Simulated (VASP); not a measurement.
P:

```
P
1.0
    -1.56127    1.56127    1.56127
     1.56127   -1.56127    1.56127
     1.56127    1.56127   -1.56127
P
1
Direct
  0.00000 0.00000 0.00000
```

This isn't the form of P at room conditions, which is orthorhombic.

- Program: VASP 6.6.1
- Task: relaxation of cell and atoms
- Functional: revPBE
- Potentials or basis: VASP PAW PBE potentials, release 64 (P)
- Cutoff: 500 eV
- k mesh: 14 × 14 × 14
- Occupations: fermi-dirac, width 0.1 eV
- Spin: no spin polarisation

At the start: pressure -5.2 GPa; volume 15.22 Å³/atom.

Question: How do energy, volume and symmetry change on relaxing?

Answer: Over 3 steps the energy falls by 16.0 meV/atom and the volume is 14.30 Å³/atom (-6.1 %); space group Im-3m (No. 229, to 0.1 Å) before and after.

The path:
```csv
step,energy change (eV),largest force (eV/Å),pressure (GPa),volume (Å³)
1,0.0000,0.0000,-5.22,15.22
2,-0.0156,0.0000,0.97,14.16
3,-0.0160,0.0000,0.01,14.30
```

Final structure:
```
P
1.0
    -1.52889    1.52889    1.52889
     1.52889   -1.52889    1.52889
     1.52889    1.52889   -1.52889
P
1
Direct
  0.00000 0.00000 0.00000
```

Caveat: the PAW data sets were made with another functional, which shifts forces and pressure a little; an odd number of electrons without spin polarisation forces a metal; a magnetic or distorted state may lie lower.

The revPBE cell relaxation behind this took 12 s of wall time on one MPI rank of Intel Xeon 8481C. Launch command: `mpirun -np 1 vasp_std > vasp.out`. The host was shared with other jobs.
